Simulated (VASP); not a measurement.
Runs of VASP 6.6.1 on InAg2F5. The structure is that of space group P6/mmm (No. 191), or close to it. The cells are those of the table. 

```csv
spin,cell,k mesh,gap on the mesh (eV),pressure (GPa),largest force (eV/Å)
off,"a = 4.485, b = 4.485, c = 7.633 Å, angles 90.0, 90.0, 120.0°, 8 atoms",6 × 6 × 2,none,22.2,(a)
"collinear, ferromagnetic start","a = 4.575, b = 4.575, c = 6.496 Å, angles 90.0, 90.0, 120.0°, 8 atoms",6 × 6 × 4,none,-0.3,0.03
off,"a = 4.575, b = 4.575, c = 6.496 Å, angles 90.0, 90.0, 120.0°, 8 atoms",6 × 6 × 4,none,-0.3,0.03
off,"a = 4.574, b = 4.574, c = 6.468 Å, angles 90.0, 90.0, 120.0°, 8 atoms",6 × 6 × 2,none,-0.3,0.04
```

Alike in all rows: task single point; level PBE; potentials or basis VASP PAW PBE potentials, release 64 (In_d, Ag, F); cutoff (eV) 520; smearing gaussian 0.1 eV.

**Question.** Estimate the missing entries.

**Answer.** (a) 6.99.

Caveats: some runs use coarse meshes; spin-orbit coupling is left out, which moves the levels of the heavy elements; forces of over 1 eV/Å act on the atoms, so gaps and moduli don't describe the material at rest (some runs).

A k mesh can miss the band edges, and the runs leave out spin-orbit coupling on Ag, In.

A gap of «none» marks levels without a gap at the run's occupations.

Run times: 4 timed runs behind this (PBE single point; inputs of 8 atoms) took 44 s to 3.9 min of wall time each, on one MPI rank of Intel Xeon 6975P-C (Granite Rapids) or Intel Xeon Platinum 8375C (Ice Lake). Launch command: `mpirun -np 1 vasp_std > vasp.out`. The hosts were shared with other jobs.
